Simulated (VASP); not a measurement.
# SiO2 (P3_121) in VASP: single point with r2SCAN

Aim: the single point of SiO2 with r2SCAN.

Everything below comes from runs of VASP 6.6.1. Logs are shortened: lines on timing, memory, paths and dates and some standing lists are left out, and cuts for length are marked.

## 1. The cell of the first run

The structure is trigonal, space group P3_121 (No. 152). The conventional cell has a = 4.915 Å, b = 4.915 Å, c = 5.431 Å, α = 90.00°, β = 90.00°, γ = 120.00°. Si (site symmetry 2) has 4 O at 1.61 to 1.62 Å within 2.1 Å. O (site symmetry 1) has 2 Si at 1.61 to 1.62 Å within 2.1 Å.

## 2. Single point, r2SCAN

INCAR reads:

```
ALGO = Normal
EDIFF = 1E-6
EFERMI = MIDGAP
ENCUT = 580
GGA_COMPAT = False
ISIF = 2
ISMEAR = 0
LASPH = True
LCHARG = False
LMIXTAU = True
LREAL = False
LWAVE = False
METAGGA = R2SCAN
NELM = 120
PREC = Accurate
SIGMA = 0.03
```

KPOINTS reads:

```
k-points
0
Gamma
  6 6 5
```

POSCAR reads:

```
SiO2
1.0
    4.9149661767      0.0000000000      0.0000000000
   -2.4574830884      4.2564855678      0.0000000000
    0.0000000000      0.0000000000      5.4313011400
Si O
3 6
Direct
    0.4689114100      0.0000000000      0.3333333333
    0.0000000000      0.4689114100      0.6666666667
    0.5310885900      0.5310885900      0.0000000000
    0.8558288200      0.5866057100      0.8817756867
    0.7307768900      0.1441711800      0.5484423533
    0.4133942900      0.2692231100      0.2151090200
    0.1441711800      0.7307768900      0.4515576467
    0.5866057100      0.8558288200      0.1182243133
    0.2692231100      0.4133942900      0.7848909800
```

Potentials or basis: VASP PAW PBE potentials, release 64 (Si, O).

Command:

```bash
$ cat potpaw_PBE.64/Si/POTCAR potpaw_PBE.64/O/POTCAR > POTCAR
$ mpirun -np 1 vasp_std > vasp.out
```

OUTCAR:

```text
EDIFF = 1E-6
   EFERMI = MIDGAP
   ENCUT = 580
   ISIF = 2
   ISMEAR = 0
   LASPH = True
   LREAL = False
   METAGGA = R2SCAN
   NELM = 120
   PREC = Accurate

 Found     27 irreducible k-points:

 Following reciprocal coordinates:
            Coordinates               Weight
  0.000000  0.000000  0.000000      1.000000
  0.166667 -0.000000  0.000000      6.000000
  0.333333 -0.000000  0.000000      6.000000
  0.500000  0.000000  0.000000      3.000000
  0.166667  0.166667  0.000000      6.000000
  0.333333  0.166667  0.000000     12.000000
   k-points           NKPTS =     27   k-points in BZ     NKDIM =     27   number of bands    NBANDS=     29
   number of dos      NEDOS =    301   number of ions     NIONS =      9
   total plane-waves  NPLWV =  76800
   dimension x,y,z NGX =    40 NGY =   40 NGZ =   48
   dimension x,y,z NGXF=    80 NGYF=   80 NGZF=   96
   ions per type =               3   6
   NGX,Y,Z   is equivalent  to a cutoff of  13.53, 13.53, 14.69 a.u.
   NGXF,Y,Z  is equivalent  to a cutoff of  27.06, 27.06, 29.38 a.u.
 SYSTEM =  unknown system
   PREC   = accura    normal or accurate (medium, high low for compatibility)
   ISTART =      0    job   : 0-new  1-cont  2-samecut
   ICHARG =      2    charge: 1-file 2-atom 10-const
   ISPIN  =      1    spin polarized calculation?
   LNONCOLLINEAR =      F non collinear calculations
   LSORBIT =      F    spin-orbit coupling
   LASPH  =      T    aspherical Exc in radial PAW
   ENCUT  =  580.0 eV  42.63 Ry    6.53 a.u.   9.65  9.65 10.67*2*pi/ulx,y,z
   NELM   =    120;   NELMIN=  2; NELMDL= -5     # of ELM steps
   EDIFF  = 0.1E-05   stopping-criterion for ELM
   LREAL  =      F    real-space projection
   EDIFFG = 0.1E-04   stopping-criterion for IOM
   NSW    =      0    number of steps for IOM
   IBRION =     -1    ionic relax: 0-MD 1-quasi-New 2-CG
   NFREE  =      0    steps in history (QN), initial steepest desc. (CG)
   ISIF   =      2    stress and relaxation
   ISYM   =      2    0-nonsym 1-usesym 2-fastsym
   POTIM  = 0.5000    time-step for ionic-motion
   TEBEG  =    0.0;   TEEND  =   0.0 temperature during run

   SCALEE = 1.0000    scale energy and forces
   PSTRESS=    0.0 pullay stress
   NELECT =      48.0000    total number of electrons
   NUPDOWN=      -1.0000    fix difference up-down
   EMIN   =  10.00;   EMAX   =-10.00  energy-range for DOS
   EFERMI =   0.00;   METHOD = MIDGAP
   ISMEAR =     0;   SIGMA  =   0.03  broadening in eV -4-tet -1-fermi 0-gaus
   EFERMI_NEDOS =   21; number of points for ismear=-14 and -15
   IALGO  =     38    algorithm
   IMIX   =      4    mixing-type and parameters
     AMIX     =   0.40;   BMIX     =  1.00
     AMIX_MAG =   1.60;   BMIX_MAG =  1.00
  volume/ion in A,a.u.               =      12.63        85.20
  Fermi-wavevector in a.u.,A,eV,Ry     =   1.228372  2.321287 20.529814  1.508899
  Thomas-Fermi vector in A             =   2.363300
   LORBIT       =      0    0 simple, 1 ext, 2 COOP (PROOUT), +10 PAW based schemes
   METAGGA = R2SCAN    functional components
   LHFCALC =     F    Hartree Fock is set to
   AEXX    =    0.0000 exact exchange contribution
   IVDW    =     0    specifies the selected vdW correction
   LEPSILON=     F    determine dielectric tensor
   LRPA    =     F    only Hartree local field effects (RPA)

   CSHIFT  =0.1000    complex shift for real part using Kramers Kronig

   OMEGAMAX=  -1.0    maximum frequency
 non-spin polarized calculation
 Gauss-broadening in eV      SIGMA  =   0.03
  energy-cutoff  :      580.00
  volume of cell :      113.63
 maximum number of plane-waves:      3626
 NGX is ok and might be reduce to    40
   NGX = 19   NGY = 19   NGZ = 21

 number of electron      48.0000007 magnetization

 Free energy of the ion-electron system (eV)
  ---------------------------------------------------
  ext. energy  EPLUGINS =         0.00000000
  ---------------------------------------------------
  free energy    TOTEN  =       -89.44936426 eV

  energy without entropy =      -89.44936426  energy(sigma->0) =      -89.44936426

 E-fermi :   3.9012     XC(G=0):  -9.6988

 val. band max:        0.5998062523   @ k =   0.3333   0.3333   0.0000
 cond. band min:       7.2026117797   @ k =   0.0000   0.0000   0.0000
 fundamental gap:      6.6028055274
 Fermi energy:         3.9012090160

 k-point     1 :       0.0000    0.0000    0.0000
  band No.  band energies     occupation
      1     -19.7868      2.00000
      2     -18.2897      2.00000
      3     -18.2897      2.00000
      4     -17.6590      2.00000
      5     -17.6294      2.00000
      6     -17.6294      2.00000
[... 21 lines left out ...]
     28      11.1933      0.00000
     29      11.1933      0.00000

 k-point     2 :       0.1667   -0.0000    0.0000
  band No.  band energies     occupation
      1     -19.7055      2.00000
      2     -18.3760      2.00000
      3     -18.2767      2.00000
      4     -17.6874      2.00000
      5     -17.6467      2.00000
      6     -17.6326      2.00000
[... 21 lines left out ...]
     28      11.2163      0.00000
     29      11.3277      0.00000

 k-point     3 :       0.3333   -0.0000    0.0000
  band No.  band energies     occupation
      1     -19.4875      2.00000
      2     -18.6208      2.00000
      3     -18.2486      2.00000
      4     -17.7211      2.00000
      5     -17.6772      2.00000
      6     -17.6491      2.00000
[... 21 lines left out ...]
     28      11.3137      0.00000
     29      11.6729      0.00000

 k-point     4 :       0.5000    0.0000    0.0000
  band No.  band energies     occupation
      1     -19.2999      2.00000
      2     -18.8279      2.00000
      3     -18.2334      2.00000
      4     -17.7307      2.00000
      5     -17.6919      2.00000
      6     -17.6593      2.00000
[... 21 lines left out ...]
     28      11.1267      0.00000
     29      11.9194      0.00000

 k-point     5 :       0.1667    0.1667    0.0000
  band No.  band energies     occupation
      1     -19.5533      2.00000
      2     -18.5413      2.00000
      3     -18.2627      2.00000
      4     -17.7136      2.00000
      5     -17.6722      2.00000
      6     -17.6415      2.00000
[... 21 lines left out ...]
     28      11.3200      0.00000
     29      11.4854      0.00000

 k-point     6 :       0.3333    0.1667    0.0000
  band No.  band energies     occupation
      1     -19.3064      2.00000
      2     -18.8095      2.00000
      3     -18.2519      2.00000
      4     -17.7283      2.00000
      5     -17.6877      2.00000
      6     -17.6594      2.00000
[... 21 lines left out ...]
     28      11.3552      0.00000
     29      11.8159      0.00000

 [... further k-points ...]

------------------------ aborting loop because EDIFF is reached ----------------------------------------

  FORCE on cell =-STRESS in cart. coord.  units (eV):
  Direction    XX          YY          ZZ          XY          YZ          ZX
  --------------------------------------------------------------------------------------
  -------------------------------------------------------------------------------------
  Total        0.0859585      0.0859585     -0.1036717     -0.0000000     -0.0000000      0.0000000
  in kB        1.2120591      1.2120591     -1.4618249     -0.0000000     -0.0000000      0.0000000
  external PRESSURE =       0.3207644 kB  Pullay stress =       0.0000000 kB

 VOLUME and BASIS-vectors are now :
 -----------------------------------------------------------------------------
  energy-cutoff  :      580.00
  volume of cell :      113.63
      direct lattice vectors                 reciprocal lattice vectors
     4.914966177  0.000000000  0.000000000     0.203460200  0.117467801  0.000000000
    -2.457483088  4.256485568  0.000000000     0.000000000  0.234935602  0.000000000
     0.000000000  0.000000000  5.431301140     0.000000000  0.000000000  0.184117944

 POSITION                                       TOTAL-FORCE (eV/Angst)
 -----------------------------------------------------------------------------------
      2.30468      0.00000      1.81043        -0.015665     -0.000000     -0.000000
     -1.15234      1.99591      3.62087         0.007832     -0.013566     -0.000000
      1.30514      2.26057      0.00000         0.007832      0.013566     -0.000000
      2.76480      2.49688      4.78919        -0.003771      0.007423      0.008697
      3.23745      0.61366      2.97876         0.008314     -0.000446      0.008697
      1.37021      1.14594      1.16832        -0.004543     -0.006978      0.008697
     -1.08728      3.11054      2.45255        -0.004543      0.006978     -0.008697
      0.77996      3.64282      0.64211         0.008314      0.000446     -0.008697
      0.30731      1.75961      4.26298        -0.003771     -0.007423     -0.008697
 -----------------------------------------------------------------------------------
    total drift:                                0.000000     -0.000000     -0.000000

  FREE ENERGIE OF THE ION-ELECTRON SYSTEM (eV)
  ---------------------------------------------------
  free  energy   TOTEN  =       -89.4493642573 eV

  energy  without entropy=      -89.4493642573  energy(sigma->0) =      -89.44936426
```

Wall time 7.4 min (1 thread of AMD EPYC 7R13 (Zen 3), shared host); peak memory 0.29 GiB.

Results:

* Free energy: -89.4494 eV
* Pressure: 0.0 GPa
* Largest force: 0.016 eV/Å
* Band gap on the k mesh: 6.60 eV (least direct gap 6.91 eV)

Forces on the atoms (eV/Å):
```
Si  -0.016  0.000  0.000
Si   0.008 -0.014  0.000
Si   0.008  0.014  0.000
O   -0.004  0.007  0.009
O    0.008  0.000  0.009
O   -0.005 -0.007  0.009
O   -0.005  0.007 -0.009
O    0.008  0.000 -0.009
O   -0.004 -0.007 -0.009
```

Stress tensor (GPa, compression positive):
```
 0.12  0.00  0.00
 0.00  0.12  0.00
 0.00  0.00 -0.15
```

Caveat: the PAW data sets were made with another functional, which shifts forces and pressure a little; an odd mesh through Γ misses points on the zone boundary, where band edges can lie.
